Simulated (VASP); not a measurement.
# Hf: single point with PBEsol

Crystal: Hf.

```xyz
2
Lattice="3.1967 -0.0320 -0.0320 -1.6260 2.7844 -0.0117 -0.0506 -0.0506 5.0578" Properties=species:S:1:pos:R:3 pbc="T T T"
Hf   -0.0311    1.8330    1.2460
Hf    1.5512    0.8689    3.7681
```

This cell differs from its parent crystal: equal xy, yz and zx shear strains of -2 %.

```
Program                : VASP 6.6.1
Task                   : single point
Functional             : PBEsol
Potentials or basis    : VASP PAW PBE potentials, release 64 (Hf_pv)
Cutoff                 : 520 eV
k mesh                 : 13 × 13 × 7
Occupations            : fermi-dirac, width 0.05 eV
Spin                   : no spin polarisation
Dipole correction      : no
Further INCAR settings : ALGO = Normal; EDIFF = 1e-07; NBANDS = 17
```

```json
{
  "Pressure": "-4.1 GPa",
  "Largest force": "0.053 eV/Å",
  "Band gap on the k mesh": "zero (bands 10 and 11 overlap by 1.42 eV)"
}
```

Forces on the atoms (eV/Å):
```
Hf   0.053  0.001  0.008
Hf  -0.053 -0.001 -0.008
```

Stress tensor (GPa, compression positive):
```
-4.01  1.36  1.01
 1.36 -3.98  1.01
 1.01  1.01 -4.28
```

Levels at points of the mesh, in eV from the Fermi level:
| k point | band 6 | band 7 | band 8 | band 9 | band 10 | band 11 | band 12 | band 13 | band 14 | band 15 |
| --- | --- | --- | --- | --- | --- | --- | --- | --- | --- | --- |
| (0.00, 0.00, 0.00) | -30.13 | -7.38 | -3.71 | 0.68 | 0.99 | 1.36 | 1.43 | 1.82 | 2.15 | 2.57 |

It took 5.5 min on 1 thread of Intel Xeon 6975P-C, with other jobs on the host, peak memory 0.46 GiB.

Caveat: the cell differs from its parent crystal (equal xy, yz and zx shear strains of -2 %); the cell stands under tension; the PAW data sets were made with another functional, which shifts forces and pressure a little; spin-orbit coupling is left out, which moves the levels of the heavy elements.
